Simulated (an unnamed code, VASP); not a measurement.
## Pt in VASP and in the unnamed code

The input INCAR:

```
PREC     = Accurate       # precision mode
ENCUT    = 520            # plane-wave cutoff, eV
EDIFF    = 1E-7           # SCF threshold, eV
ISMEAR   = 0              # smearing method
SIGMA    = 0.15           # smearing width, eV
LREAL    = False          # projectors in reciprocal space
LASPH    = True           # aspherical terms in the spheres
NELM     = 80             # most SCF steps
ALGO     = Fast           # electronic algorithm
ISIF     = 2              # what is computed and relaxed
LWAVE    = False          # write WAVECAR
LCHARG   = False          # write CHGCAR
GGA      = PS             # functional
NBANDS   = 11             # bands
```

Contents of KPOINTS:

```
Automatic mesh
0
Gamma
  26 26 26
```

POSCAR

```
Pt
1.0
   -1.4980517772      1.6228894252      1.5604706012
    1.4980517772     -1.6228894252      1.5604706012
    1.4980517772      1.6228894252     -1.5604706012
Pt
1
Direct
    0.0000000000      0.0000000000      0.0000000000
```

Input for the unnamed code:

```yaml
crystal:
  lattice:
    - [-1.4980517772, 1.6228894252, 1.5604706012]
    - [1.4980517772, -1.6228894252, 1.5604706012]
    - [1.4980517772, 1.6228894252, -1.5604706012]
  atoms:
    - { symbol: Pt, position: [0.0, 0.0, 0.0] }
basis:
  ecutwfc: 420
kpoints:
  mp_grid: { grid: [26, 26, 26] }
hamiltonian:
  xc: pbesol
scf:
  occupations: { method: gaussian, width: 0.15 }
output:
  forces: true
  stress: true
  eigenvalues: true
```

Change from the starting cell: strain -0.0400 x Voigt [1, -1, 0, 0, 0, 0], atoms carried along.

Alike in both runs: task single point; functional PBEsol; k mesh 26 × 26 × 26; occupations gaussian, width 0.15 eV; no spin polarisation.

|  | VASP | unnamed code |
| --- | --- | --- |
| version | VASP 6.6.1 | unnamed code |
| potentials or method | VASP PAW PBE potentials, release 64 (Pt) | scalar-relativistic, plane waves, PAW |
| plane-wave cutoff (eV) | 520 | 420 |
| valence electrons in the cell | 10 | 18 |

```csv
,VASP,unnamed code,unnamed code less VASP
gap on the k mesh at the Fermi level (eV),none,none,-
pressure (GPa),0.0,0.3,+0.35
"traceless stress, the component that is largest in VASP (GPa)",-3.99,-3.99,-0.005
```

VASP's potentials were made for PBE, not for PBEsol. A gap of «none» marks a metal or a gap that the smearing closes. The functional is the same, so the differences come from potentials, cutoffs and numerics. VASP's potentials hold 10 valence electrons a cell and the unnamed code's 18, so a difference there can come from the potentials and not from the codes.

Spin-orbit coupling is off throughout.

How long it took:

- unnamed code: 24 s of wall time on 1 thread of an Arm Neoverse V1, started by `dft run input.yaml --threads 1 --pin off --max-ram 2560MiB --backend cpu --events-out ev --progress --plain --runs-dir out`.

Each time is that of a single run on a shared host, so it is rough. A time includes anything else that the run computed. The unnamed code was a development build. These times show the scale of the cost.
